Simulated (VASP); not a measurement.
# AcAs in VASP: single point with PBEsol

Aim: the single point of AcAs with PBEsol.

All numbers are computed with VASP 6.6.1; they aren't measurements. Logs are shortened: lines on timing, memory, paths and dates and some standing lists are left out, and cuts for length are marked.

## Step 1: The cell of the first run

The typed cell holds 4 atoms: a = 5.326 Å, b = 5.326 Å, c = 6.373 Å, α = 90.00°, β = 90.00°, γ = 120.00°.

## Step 2: Single point, PBEsol (39.15 Å³/atom)

Input file INCAR:

```
PREC = Accurate ; ENCUT = 520
EDIFF = 1E-6 ; ISMEAR = 0
SIGMA = 0.05 ; LREAL = F
LASPH = T ; NELM = 100
ALGO = Normal ; ISIF = 2
LWAVE = F ; LCHARG = F
GGA = PS ; NBANDS = 24
```

Input file KPOINTS:

```
Automatic mesh
0
Gamma
  4 4 2
```

Input file POSCAR:

```
AcAs
1.0
    5.3264796756      0.0000000001      0.0000000000
   -2.6632398379      4.6128667118      0.0000000000
    0.0000000000      0.0000000000      6.3730908748
Ac As
2 2
Direct
    0.6666666667      0.3333333333      0.0625690682
    0.3333333333      0.6666666667      0.5625690682
    0.6666666667      0.3333333333      0.5626309318
    0.3333333333      0.6666666667      0.0626309318
```

Potentials or basis: VASP PAW PBE potentials, release 64 (Ac, As).

The run is started by

```sh
> cat potpaw_PBE.64/Ac/POTCAR potpaw_PBE.64/As/POTCAR > POTCAR
> mpirun -np 1 vasp_std > vasp.out
```

OUTCAR:

```text
PREC = Accurate
   ENCUT = 520
   EDIFF = 1E-6
   ISMEAR = 0
   LREAL = F
   LASPH = T
   NELM = 100
   ISIF = 2
   GGA = PS

 ion  position               nearest neighbor table
   1  0.667  0.333  0.063-   4 3.08   4 3.08   4 3.08   3 3.19   3 3.19
   2  0.333  0.667  0.563-   3 3.08   3 3.08   3 3.08   4 3.19   4 3.19
   3  0.667  0.333  0.563-   2 3.08   2 3.08   2 3.08   1 3.19   1 3.19
   4  0.333  0.667  0.063-   1 3.08   1 3.08   1 3.08   2 3.19   2 3.19

  LATTYP: Found a hexagonal cell.
 ALAT       =     5.3264796756
 C/A-ratio  =     1.1964921042

  Lattice vectors:

 A1 = (   5.3264796756,   0.0000000001,   0.0000000000)
 A2 = (  -2.6632398379,   4.6128667118,   0.0000000000)
 A3 = (   0.0000000000,   0.0000000000,   6.3730908748)

Analysis of symmetry for initial positions (statically):
=====================================================================
 Subroutine PRICEL returns:
 Original cell was already a primitive cell.

 Routine SETGRP: Setting up the symmetry group for a
 hexagonal supercell.

 Subroutine GETGRP returns: Found 12 space group operations
 (whereof  6 operations were pure point group operations)
 out of a pool of 24 trial point group operations.

The static configuration has the point symmetry C_3v.
 The point group associated with its full space group is C_6v.

Analysis of symmetry for dynamics (positions and initial velocities):
=====================================================================
 Subroutine PRICEL returns:
 Original cell was already a primitive cell.

 Routine SETGRP: Setting up the symmetry group for a
 hexagonal supercell.

 Subroutine GETGRP returns: Found 12 space group operations
 (whereof  6 operations were pure point group operations)
 out of a pool of 24 trial point group operations.

The dynamic configuration has the point symmetry C_3v.
 The point group associated with its full space group is C_6v.

 Subroutine INISYM returns: Found 12 space group operations
 (whereof  6 operations are pure point group operations),
 and found     1 'primitive' translations

----------------------------------------------------------------------------------------

                                     Primitive cell

  volume of cell :     156.5890

  direct lattice vectors                    reciprocal lattice vectors
     5.326479676  0.000000000  0.000000000     0.187741259  0.108392466  0.000000000
    -2.663239838  4.612866712  0.000000000    -0.000000000  0.216784933  0.000000000
     0.000000000  0.000000000  6.373090875     0.000000000  0.000000000  0.156909735

  length of vectors
     5.326479676  5.326479676  6.373090875     0.216784933  0.216784933  0.156909735

  position of ions in fractional coordinates (direct lattice)
     0.666666667  0.333333333  0.062569068
     0.333333333  0.666666667  0.562569068
     0.666666667  0.333333333  0.562630932
     0.333333333  0.666666667  0.062630932

  ion indices of the primitive-cell ions
   primitive index   ion index
                 1           1
                 2           2
                 3           3
                 4           4

----------------------------------------------------------------------------------------

 KPOINTS: Automatic mesh

Automatic generation of k-mesh.
 Grid dimensions read from file:
 generate k-points for:    4    4    2

 Generating k-lattice:

  Cartesian coordinates                     Fractional coordinates (reciprocal lattice)
     0.046935315  0.027098117  0.000000000     0.250000000  0.000000000  0.000000000
    -0.000000000  0.054196233  0.000000000     0.000000000  0.250000000  0.000000000
     0.000000000  0.000000000  0.078454867     0.000000000  0.000000000  0.500000000

  Length of vectors
     0.054196233  0.054196233  0.078454867

  Shift w.r.t. Gamma in fractional coordinates (k-lattice)
     0.000000000  0.000000000  0.000000000

 Subroutine IBZKPT returns following result:
 ===========================================

 Found      8 irreducible k-points:

 Following reciprocal coordinates:
            Coordinates               Weight
  0.000000  0.000000  0.000000      1.000000
  0.250000  0.000000  0.000000      6.000000
  0.500000  0.000000  0.000000      3.000000
  0.250000  0.250000  0.000000      6.000000
  0.000000  0.000000  0.500000      1.000000
  0.250000  0.000000  0.500000      6.000000
  0.500000  0.000000  0.500000      3.000000
  0.250000  0.250000  0.500000      6.000000
   k-points           NKPTS =      8   k-points in BZ     NKDIM =      8   number of bands    NBANDS=     24
   number of dos      NEDOS =    301   number of ions     NIONS =      4
   total plane-waves  NPLWV =  76800
   dimension x,y,z NGX =    40 NGY =   40 NGZ =   48
   dimension x,y,z NGXF=    80 NGYF=   80 NGZF=   96
   ions per type =               2   2
   NGX,Y,Z   is equivalent  to a cutoff of  12.48, 12.48, 12.52 a.u.
   NGXF,Y,Z  is equivalent  to a cutoff of  24.97, 24.97, 25.04 a.u.
 SYSTEM =  unknown system
   PREC   = accura    normal or accurate (medium, high low for compatibility)
   ISTART =      0    job   : 0-new  1-cont  2-samecut
   ICHARG =      2    charge: 1-file 2-atom 10-const
   ISPIN  =      1    spin polarized calculation?
   LNONCOLLINEAR =      F non collinear calculations
   LSORBIT =      F    spin-orbit coupling
   LASPH  =      T    aspherical Exc in radial PAW
   ENCUT  =  520.0 eV  38.22 Ry    6.18 a.u.   9.90  9.90 11.85*2*pi/ulx,y,z
   NELM   =    100;   NELMIN=  2; NELMDL= -5     # of ELM steps
   EDIFF  = 0.1E-05   stopping-criterion for ELM
   LREAL  =      F    real-space projection
   EDIFFG = 0.1E-04   stopping-criterion for IOM
   NSW    =      0    number of steps for IOM
   IBRION =     -1    ionic relax: 0-MD 1-quasi-New 2-CG
   NFREE  =      0    steps in history (QN), initial steepest desc. (CG)
   ISIF   =      2    stress and relaxation
   ISYM   =      2    0-nonsym 1-usesym 2-fastsym
   POTIM  = 0.5000    time-step for ionic-motion
   TEBEG  =    0.0;   TEEND  =   0.0 temperature during run
   PSTRESS=    0.0 pullay stress
   NELECT =      32.0000    total number of electrons
   NUPDOWN=      -1.0000    fix difference up-down
   EMIN   =  10.00;   EMAX   =-10.00  energy-range for DOS
[... 5 lines left out ...]
     AMIX     =   0.40;   BMIX     =  1.00
     AMIX_MAG =   1.60;   BMIX_MAG =  1.00
  volume/ion in A,a.u.               =      39.15       264.18
  Fermi-wavevector in a.u.,A,eV,Ry     =   0.964283  1.822230 12.651258  0.929841
  Thomas-Fermi vector in A             =   2.093901
   LORBIT       =      0    0 simple, 1 ext, 2 COOP (PROOUT), +10 PAW based schemes
   GGA     = PS    functional components
   LHFCALC =     F    Hartree Fock is set to
   AEXX    =    0.0000 exact exchange contribution
   IVDW    =     0    specifies the selected vdW correction
   LEPSILON=     F    determine dielectric tensor
   LRPA    =     F    only Hartree local field effects (RPA)
 non-spin polarized calculation
 Gauss-broadening in eV      SIGMA  =   0.05
  energy-cutoff  :      520.00
  volume of cell :      156.59
 maximum number of plane-waves:      4236
 NGX is ok and might be reduce to    40
   NGX = 19   NGY = 19   NGZ = 23

 number of electron      32.0000001 magnetization

 Free energy of the ion-electron system (eV)
  ---------------------------------------------------
  ext. energy  EPLUGINS =         0.00000000
  ---------------------------------------------------
  free energy    TOTEN  =       -23.77416581 eV

  energy without entropy =      -23.77416581  energy(sigma->0) =      -23.77416581

 E-fermi :   3.7572     XC(G=0):  -8.6455

 val. band max:        3.5200353852   @ k =   0.0000   0.0000   0.0000
 cond. band min:       3.9801811805   @ k =   0.2500   0.2500   0.0000
 fundamental gap:      0.4601457953
 Fermi energy:         3.7571936975

 k-point     1 :       0.0000    0.0000    0.0000
  band No.  band energies     occupation
      1     -31.2742      2.00000
      2     -31.2473      2.00000
      3     -11.3147      2.00000
      4     -11.1362      2.00000
      5     -11.1362      2.00000
      6     -10.9688      2.00000
[... 16 lines left out ...]
     23       7.0466      0.00000
     24       8.4320      0.00000

 k-point     2 :       0.2500    0.0000    0.0000
  band No.  band energies     occupation
      1     -31.2699      2.00000
      2     -31.2499      2.00000
      3     -11.2545      2.00000
      4     -11.2304      2.00000
      5     -11.1669      2.00000
      6     -11.0954      2.00000
[... 16 lines left out ...]
     23       7.7370      0.00000
     24       7.7845      0.00000

 k-point     3 :       0.5000    0.0000    0.0000
  band No.  band energies     occupation
      1     -31.2636      2.00000
      2     -31.2546      2.00000
      3     -11.3198      2.00000
      4     -11.2107      2.00000
      5     -11.1952      2.00000
      6     -11.1580      2.00000
[... 16 lines left out ...]
     23       7.6835      0.00000
     24       7.9058      0.00000

 k-point     4 :       0.2500    0.2500    0.0000
  band No.  band energies     occupation
      1     -31.2636      2.00000
      2     -31.2546      2.00000
      3     -11.2774      2.00000
      4     -11.2449      2.00000
      5     -11.1943      2.00000
      6     -11.1583      2.00000
[... 16 lines left out ...]
     23       7.3791      0.00000
     24       7.8327      0.00000

 k-point     5 :       0.0000    0.0000    0.5000
  band No.  band energies     occupation
      1     -31.2607      2.00000
      2     -31.2607      2.00000
      3     -11.1688      2.00000
      4     -11.1688      2.00000
      5     -11.0524      2.00000
      6     -11.0524      2.00000
[... 16 lines left out ...]
     23       8.4533      0.00000
     24       8.4533      0.00000

 k-point     6 :       0.2500    0.0000    0.5000
  band No.  band energies     occupation
      1     -31.2599      2.00000
      2     -31.2599      2.00000
      3     -11.3584      2.00000
      4     -11.3584      2.00000
      5     -11.0680      2.00000
      6     -11.0680      2.00000
[... 16 lines left out ...]
     23       7.5706      0.00000
     24       7.5706      0.00000

 k-point     7 :       0.5000    0.0000    0.5000
  band No.  band energies     occupation
      1     -31.2591      2.00000
      2     -31.2591      2.00000
      3     -11.4800      2.00000
      4     -11.4800      2.00000
      5     -11.0835      2.00000
      6     -11.0835      2.00000
[... 16 lines left out ...]
     23       7.2345      0.00000
     24       7.2345      0.00000

 k-point     8 :       0.2500    0.2500    0.5000
  band No.  band energies     occupation
      1     -31.2591      2.00000
      2     -31.2591      2.00000
      3     -11.4696      2.00000
      4     -11.4696      2.00000
      5     -11.1049      2.00000
      6     -11.1049      2.00000
[... 16 lines left out ...]
     23       7.9346      0.00000
     24       7.9346      0.00000

------------------------ aborting loop because EDIFF is reached ----------------------------------------

  FORCE on cell =-STRESS in cart. coord.  units (eV):
  Direction    XX          YY          ZZ          XY          YZ          ZX
  --------------------------------------------------------------------------------------
  -------------------------------------------------------------------------------------
  Total        0.0314039      0.0314039     -0.0198324     -0.0000000      0.0000000      0.0000000
  in kB        0.3213164      0.3213164     -0.2029201     -0.0000000      0.0000000      0.0000000
  external PRESSURE =       0.1465709 kB  Pullay stress =       0.0000000 kB

 VOLUME and BASIS-vectors are now :
 -----------------------------------------------------------------------------
  energy-cutoff  :      520.00
  volume of cell :      156.59
      direct lattice vectors                 reciprocal lattice vectors
     5.326479676  0.000000000  0.000000000     0.187741259  0.108392466  0.000000000
    -2.663239838  4.612866712  0.000000000    -0.000000000  0.216784933  0.000000000
     0.000000000  0.000000000  6.373090875     0.000000000  0.000000000  0.156909735

 POSITION                                       TOTAL-FORCE (eV/Angst)
 -----------------------------------------------------------------------------------
      2.66324      1.53762      0.39876         0.000000     -0.000000      0.000365
     -0.00000      3.07524      3.58530        -0.000000      0.000000      0.000365
      2.66324      1.53762      3.58570        -0.000000     -0.000000     -0.000365
     -0.00000      3.07524      0.39915        -0.000000      0.000000     -0.000365
 -----------------------------------------------------------------------------------
    total drift:                                0.000000     -0.000000     -0.000013

  FREE ENERGIE OF THE ION-ELECTRON SYSTEM (eV)
  ---------------------------------------------------
  free  energy   TOTEN  =       -23.7741658131 eV

  energy  without entropy=      -23.7741658130  energy(sigma->0) =      -23.77416581
```

Wall time 33 s (1 thread of Intel Xeon Platinum 8375C at 2.90GHz (Ice Lake), shared host); peak memory 0.27 GiB.

Results:

```
Free energy            : -23.7742 eV
Pressure               : 0.0 GPa
Band gap on the k mesh : 0.46 eV (least direct gap 0.83 eV)
```

Caveat: the k points lie up to 0.49 Å⁻¹ apart; the PAW data sets were made with another functional, which shifts forces and pressure a little; spin-orbit coupling is left out, which moves the levels of the heavy elements. A k mesh can miss the band edges.
